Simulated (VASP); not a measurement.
# SrCl2 (Fm-3m) in VASP: notebook

The runs below take SrCl2 through single point, with PBE.

Program: VASP 6.6.1. These are calculated values, not measurements. Logs are shortened: lines on timing, memory, paths and dates and some standing lists are left out, and cuts for length are marked.

## (1) The cell of the first run

Symmetry: Fm-3m, No. 225, cubic system. Conventional cell: a = 6.977 Å, b = 6.977 Å, c = 6.977 Å, α = 90.00°, β = 90.00°, γ = 90.00°. Sr (site symmetry m-3m) has 8 Cl at 3.02 Å within 4.0 Å. Within 4.0 Å of Cl (site symmetry -43m) lie 4 Sr at 3.02 Å and 6 Cl at 3.49 Å.

## (2) Single point, PBE, non-collinear spin, zero start, spin-orbit coupling

INCAR

```
SYSTEM = SrCl2
ALGO = Normal
EDIFF = 1E-6
ENCUT = 520
GGA = PE
GGA_COMPAT = .False.
ISIF = 2
ISMEAR = 0
LASPH = .True.
LCHARG = .True.
LNONCOLLINEAR = .True.
LORBIT = 11
LORBMOM = .True.
LREAL = .False.
LSORBIT = .True.
LVHAR = .True.
LWAVE = .False.
MAGMOM = 0 0 0 0 0 0 0 0 0
NBANDS = 37
NELM = 150
PREC = Accurate
SIGMA = 0.05
```

KPOINTS

```
k-points
0
Gamma
  6 6 6
  0 0 0
```

POSCAR

```
SrCl2
1.0
    0.0000000000      3.4883500000      3.4883500000
    3.4883500000      0.0000000000      3.4883500000
    3.4883500000      3.4883500000      0.0000000000
Sr Cl
1 2
Direct
    0.0000000000      0.0000000000      0.0000000000
    0.7500000000      0.7500000000      0.7500000000
    0.2500000000      0.2500000000      0.2500000000
```

Potentials or basis: VASP PAW PBE potentials, release 64 (Sr_sv, Cl).

Started as:

```
$ cat potpaw_PBE.64/Sr_sv/POTCAR potpaw_PBE.64/Cl/POTCAR > POTCAR
$ mpirun -np 1 vasp_ncl > vasp.out
```

OUTCAR:

```text
SYSTEM = SrCl2
   EDIFF = 1E-6
   ENCUT = 520
   GGA = PE
   ISIF = 2
   ISMEAR = 0
   LASPH = .True.
   LNONCOLLINEAR = .True.
   LORBIT = 11
   LREAL = .False.
   LSORBIT = .True.
   NELM = 150
   PREC = Accurate

 ion  position               nearest neighbor table
   1  0.000  0.000  0.000-   2 3.02   2 3.02   2 3.02   2 3.02   3 3.02   3 3.02   3 3.02   3 3.02

   2  0.750  0.750  0.750-   1 3.02   1 3.02   1 3.02   1 3.02
   3  0.250  0.250  0.250-   1 3.02   1 3.02   1 3.02   1 3.02

  LATTYP: Found a face centered cubic cell.
 ALAT       =     6.9767000000

  Lattice vectors:

 A1 = (   0.0000000000,   3.4883500000,   3.4883500000)
 A2 = (   3.4883500000,   0.0000000000,   3.4883500000)
 A3 = (   3.4883500000,   3.4883500000,   0.0000000000)

Analysis of symmetry for initial positions (statically):
=====================================================================
 Subroutine PRICEL returns:
 Original cell was already a primitive cell.

 Routine SETGRP: Setting up the symmetry group for a
 face centered cubic supercell.

 Subroutine GETGRP returns: Found 48 space group operations
 (whereof 48 operations were pure point group operations)
 out of a pool of 48 trial point group operations.

The static configuration has the point symmetry O_h .

Analysis of symmetry for dynamics (positions and initial velocities):
=====================================================================
 Subroutine PRICEL returns:
 Original cell was already a primitive cell.

 Routine SETGRP: Setting up the symmetry group for a
 face centered cubic supercell.

 Subroutine GETGRP returns: Found 48 space group operations
 (whereof 48 operations were pure point group operations)
 out of a pool of 48 trial point group operations.

The dynamic configuration has the point symmetry O_h .

Analysis of structural, dynamic, and magnetic symmetry:
=====================================================================
 Subroutine PRICEL returns:
 Original cell was already a primitive cell.

 Routine SETGRP: Setting up the symmetry group for a
 face centered cubic supercell.

 Subroutine GETGRP returns: Found 48 space group operations
 (whereof 48 operations were pure point group operations)
 out of a pool of 48 trial point group operations.

The overall configuration has the point symmetry O_h .

 Subroutine INISYM returns: Found 48 space group operations
 (whereof 48 operations are pure point group operations),
 and found     1 'primitive' translations

----------------------------------------------------------------------------------------

                                     Primitive cell

  volume of cell :      84.8966

  direct lattice vectors                    reciprocal lattice vectors
     0.000000000  3.488350000  3.488350000    -0.143334241  0.143334241  0.143334241
     3.488350000  0.000000000  3.488350000     0.143334241 -0.143334241  0.143334241
     3.488350000  3.488350000  0.000000000     0.143334241  0.143334241 -0.143334241

  length of vectors
     4.933271880  4.933271880  4.933271880     0.248262188  0.248262188  0.248262188

  position of ions in fractional coordinates (direct lattice)
     0.000000000  0.000000000  0.000000000
     0.750000000  0.750000000  0.750000000
     0.250000000  0.250000000  0.250000000

  ion indices of the primitive-cell ions
   primitive index   ion index
                 1           1
                 2           2
                 3           3

----------------------------------------------------------------------------------------

 KPOINTS: k-points

Automatic generation of k-mesh.
 Grid dimensions read from file:
 generate k-points for:    6    6    6

 Generating k-lattice:

  Cartesian coordinates                     Fractional coordinates (reciprocal lattice)
    -0.023889040  0.023889040  0.023889040     0.166666667  0.000000000  0.000000000
     0.023889040 -0.023889040  0.023889040     0.000000000  0.166666667  0.000000000
     0.023889040  0.023889040 -0.023889040     0.000000000  0.000000000  0.166666667

  Length of vectors
     0.041377031  0.041377031  0.041377031

  Shift w.r.t. Gamma in fractional coordinates (k-lattice)
     0.000000000  0.000000000  0.000000000

 Subroutine IBZKPT returns following result:
 ===========================================

 Found     16 irreducible k-points:

 Following reciprocal coordinates:
            Coordinates               Weight
  0.000000  0.000000  0.000000      1.000000
  0.166667  0.000000  0.000000      8.000000
  0.333333  0.000000  0.000000      8.000000
  0.500000  0.000000  0.000000      4.000000
  0.166667  0.166667  0.000000      6.000000
[... 38 lines left out ...]
   TEBEG  =    0.0;   TEEND  =   0.0 temperature during run
   PSTRESS=    0.0 pullay stress
   NELECT =      24.0000    total number of electrons
   NUPDOWN=      -1.0000    fix difference up-down
   EMIN   =  10.00;   EMAX   =-10.00  energy-range for DOS
   EFERMI =   0.00;   METHOD = LEGACY
   ISMEAR =     0;   SIGMA  =   0.05  broadening in eV -4-tet -1-fermi 0-gaus
   EFERMI_NEDOS =   21; number of points for ismear=-14 and -15
   IALGO  =     38    algorithm
   IMIX   =      4    mixing-type and parameters
     AMIX     =   0.40;   BMIX     =  1.00
     AMIX_MAG =   1.60;   BMIX_MAG =  1.00
  volume/ion in A,a.u.               =      28.30       190.97
  Fermi-wavevector in a.u.,A,eV,Ry     =   1.074439  2.030396 15.706833  1.154420
  Thomas-Fermi vector in A             =   2.210267
   LORBIT       =     11    0 simple, 1 ext, 2 COOP (PROOUT), +10 PAW based schemes
   GGA     = PE    functional components
   LHFCALC =     F    Hartree Fock is set to
   AEXX    =    0.0000 exact exchange contribution
   IVDW    =     0    specifies the selected vdW correction
   LEPSILON=     F    determine dielectric tensor
   LRPA    =     F    only Hartree local field effects (RPA)
 Gauss-broadening in eV      SIGMA  =   0.05
  energy-cutoff  :      520.00
  volume of cell :       84.90
 maximum number of plane-waves:      4602
 NGX is ok and might be reduce to    40

 number of electron      24.0000003 magnetization      -0.0000000     -0.0000000     -0.0000000

 number of electron      24.0000003 magnetization       0.0000000      0.0000000      0.0000000

 number of electron      24.0000003 magnetization       0.0000000      0.0000000     -0.0000000

 number of electron      24.0000003 magnetization      -0.0000000      0.0000000     -0.0000000

 Free energy of the ion-electron system (eV)
  ---------------------------------------------------
  ext. energy  EPLUGINS =         0.00000000
  ---------------------------------------------------
  free energy    TOTEN  =       -12.87194543 eV

  energy without entropy =      -12.87194543  energy(sigma->0) =      -12.87194543

 E-fermi :   0.3620     XC(G=0):  -8.2831

 val. band max:        0.1535745930   @ k =   0.5000   0.5000   0.0000
 cond. band min:       5.4898262427   @ k =   0.0000   0.0000   0.0000
 fundamental gap:      5.3362516497
 Fermi energy:         0.3619903552

 k-point     1 :       0.0000    0.0000    0.0000
  band No.  band energies     occupation
      1     -32.7296      1.00000
      2     -32.7296      1.00000
      3     -15.4842      1.00000
      4     -15.4842      1.00000
      5     -14.3621      1.00000
      6     -14.3621      1.00000
[... 613 lines left out ...]
     35       9.7057      0.00000
     36       9.7075      0.00000
 [bands above 36 left out]

------------------------ aborting loop because EDIFF is reached ----------------------------------------

  FORCE on cell =-STRESS in cart. coord.  units (eV):
  Direction    XX          YY          ZZ          XY          YZ          ZX
  --------------------------------------------------------------------------------------
  -------------------------------------------------------------------------------------
  Total        0.5697610      0.5697610      0.5697610     -0.0000000     -0.0000000      0.0000000
  in kB       10.7525924     10.7525924     10.7525924     -0.0000000     -0.0000000      0.0000000
  external PRESSURE =      10.7525924 kB  Pullay stress =       0.0000000 kB

 VOLUME and BASIS-vectors are now :
 -----------------------------------------------------------------------------
  energy-cutoff  :      520.00
  volume of cell :       84.90
      direct lattice vectors                 reciprocal lattice vectors
     0.000000000  3.488350000  3.488350000    -0.143334241  0.143334241  0.143334241
     3.488350000  0.000000000  3.488350000     0.143334241 -0.143334241  0.143334241
     3.488350000  3.488350000  0.000000000     0.143334241  0.143334241 -0.143334241

 POSITION                                       TOTAL-FORCE (eV/Angst)
 -----------------------------------------------------------------------------------
      0.00000      0.00000      0.00000         0.000000      0.000000      0.000000
      5.23252      5.23252      5.23252        -0.000000     -0.000000     -0.000000
      1.74418      1.74418      1.74418         0.000000      0.000000     -0.000000
 -----------------------------------------------------------------------------------
    total drift:                               -0.000000      0.000000      0.000000

  FREE ENERGIE OF THE ION-ELECTRON SYSTEM (eV)
  ---------------------------------------------------
  free  energy   TOTEN  =       -12.8719454283 eV

  energy  without entropy=      -12.8719454283  energy(sigma->0) =      -12.87194543

 orbital moment (x)

 # of ion     p       d       tot
 ----------------------------------------
  1         0.000  -0.000  -0.000
  2         0.000   0.000   0.000
  3         0.000   0.000   0.000
 ----------------------------------------
            0.000  -0.000   0.000

 orbital moment (y)

 # of ion     p       d       tot
 ----------------------------------------
  1         0.000   0.000   0.000
  2        -0.000   0.000  -0.000
  3         0.000   0.000   0.000
 ----------------------------------------
           -0.000   0.000  -0.000

 orbital moment (z)

 # of ion     p       d       tot
 ----------------------------------------
  1         0.000   0.000   0.000
  2         0.000   0.000   0.000
  3         0.000   0.000   0.000
 ----------------------------------------
            0.000   0.000   0.000

 Spin-Orbit-Coupling matrix elements

 Ion:    1  E_soc:     -0.1745666
 l=   1
     0.0000000    -0.0290728    -0.0290728
    -0.0290728     0.0000000    -0.0290728
    -0.0290728    -0.0290728     0.0000000
 l=   2
     0.0000000    -0.0000056     0.0000000    -0.0000056    -0.0000161
    -0.0000056     0.0000000    -0.0000120    -0.0000056    -0.0000040
     0.0000000    -0.0000120     0.0000000    -0.0000120     0.0000000
    -0.0000056    -0.0000056    -0.0000120     0.0000000    -0.0000040
    -0.0000161    -0.0000040     0.0000000    -0.0000040     0.0000000
 l=   3
     0.0000000     0.0000000     0.0000000     0.0000000     0.0000000     0.0000000     0.0000000
     0.0000000     0.0000000     0.0000000     0.0000000     0.0000000     0.0000000     0.0000000
     0.0000000     0.0000000     0.0000000     0.0000000     0.0000000     0.0000000     0.0000000
     0.0000000     0.0000000     0.0000000     0.0000000     0.0000000     0.0000000     0.0000000
[... 29 lines left out ...]
 l=   2
     0.0000000     0.0000000     0.0000000     0.0000000     0.0000000
     0.0000000     0.0000000     0.0000000     0.0000000     0.0000000
     0.0000000     0.0000000     0.0000000     0.0000000     0.0000000
     0.0000000     0.0000000     0.0000000     0.0000000     0.0000000
     0.0000000     0.0000000     0.0000000     0.0000000     0.0000000
 l=   3
     0.0000000     0.0000000     0.0000000     0.0000000     0.0000000     0.0000000     0.0000000
     0.0000000     0.0000000     0.0000000     0.0000000     0.0000000     0.0000000     0.0000000
     0.0000000     0.0000000     0.0000000     0.0000000     0.0000000     0.0000000     0.0000000
     0.0000000     0.0000000     0.0000000     0.0000000     0.0000000     0.0000000     0.0000000
     0.0000000     0.0000000     0.0000000     0.0000000     0.0000000     0.0000000     0.0000000
     0.0000000     0.0000000     0.0000000     0.0000000     0.0000000     0.0000000     0.0000000
     0.0000000     0.0000000     0.0000000     0.0000000     0.0000000     0.0000000     0.0000000

 total charge

# of ion       s       p       d       tot
------------------------------------------
    1        1.997   5.795   0.152   7.944
    2        1.592   3.586   0.000   5.178
    3        1.592   3.586   0.000   5.178
--------------------------------------------------
tot          5.181  12.967   0.152  18.300

 magnetization (x)

# of ion       s       p       d       tot
------------------------------------------
    1       -0.000   0.000   0.000  -0.000
    2        0.000   0.000   0.000   0.000
    3        0.000   0.000   0.000   0.000
--------------------------------------------------
tot          0.000   0.000   0.000   0.000

 magnetization (y)

# of ion       s       p       d       tot
------------------------------------------
    1        0.000   0.000   0.000   0.000
    2        0.000   0.000   0.000   0.000
    3        0.000   0.000   0.000   0.000
--------------------------------------------------
tot          0.000   0.000   0.000   0.000

 magnetization (z)

# of ion       s       p       d       tot
------------------------------------------
    1        0.000   0.000  -0.000   0.000
    2        0.000   0.000   0.000   0.000
    3       -0.000   0.000   0.000  -0.000
--------------------------------------------------
tot          0.000   0.000  -0.000   0.000
```

Run time: 77 s. Hardware: 1 thread of AMD EPYC 9R45 (Zen 5), shared host; peak memory 0.47 GiB.

What came out:

```
Free energy                                           : -12.8719 eV
Pressure                                              : 1.1 GPa
Net moment                                            : 0.00 μB per cell
Valence electrons inside the program's atomic spheres : Sr 7.94; Cl 5.18
```

Moments on the atoms (μB; x, y, z):
```
Sr  0.00 0.00 0.00
Cl  0.00 0.00 0.00
Cl  0.00 0.00 0.00
```

## (3) Single point, PBE, non-collinear spin, zero start, spin-orbit coupling

INCAR

```
ALGO = Normal
EDIFF = 1E-6
ENCUT = 520
GGA = PE
GGA_COMPAT = F
ISIF = 2
ISMEAR = 0
LASPH = T
LCHARG = F
LORBIT = 11
LORBMOM = T
LREAL = F
LSORBIT = T
LWAVE = F
MAGMOM = 0 0 0 0 0 0 0 0 0
NBANDS = 37
NELM = 150
PREC = Accurate
SIGMA = 0.05
```

KPOINTS

```
k-points
0
Gamma
  6 6 6
```

POSCAR is that of step 2.

Potentials or basis: VASP PAW PBE potentials, release 64 (Sr_sv, Cl).

Started as:

```
$ cat potpaw_PBE.64/Sr_sv/POTCAR potpaw_PBE.64/Cl/POTCAR > POTCAR
$ mpirun -np 1 vasp_ncl > vasp.out
```

Wall time 75 s (1 thread of AMD EPYC 9R45 (Zen 5), shared host); peak memory 0.47 GiB.

The run converged. Its results:

| Item | Value |
| --- | --- |
| Free energy | -12.8719 eV |
| Pressure | 1.1 GPa |
| Net moment | 0.00 μB per cell |
| Valence electrons inside the program's atomic spheres | Sr 7.94; Cl 5.18 |

Moments on the atoms (μB; x, y, z):
```
Sr  0.00 0.00 0.00
Cl  0.00 0.00 0.00
Cl  0.00 0.00 0.00
```
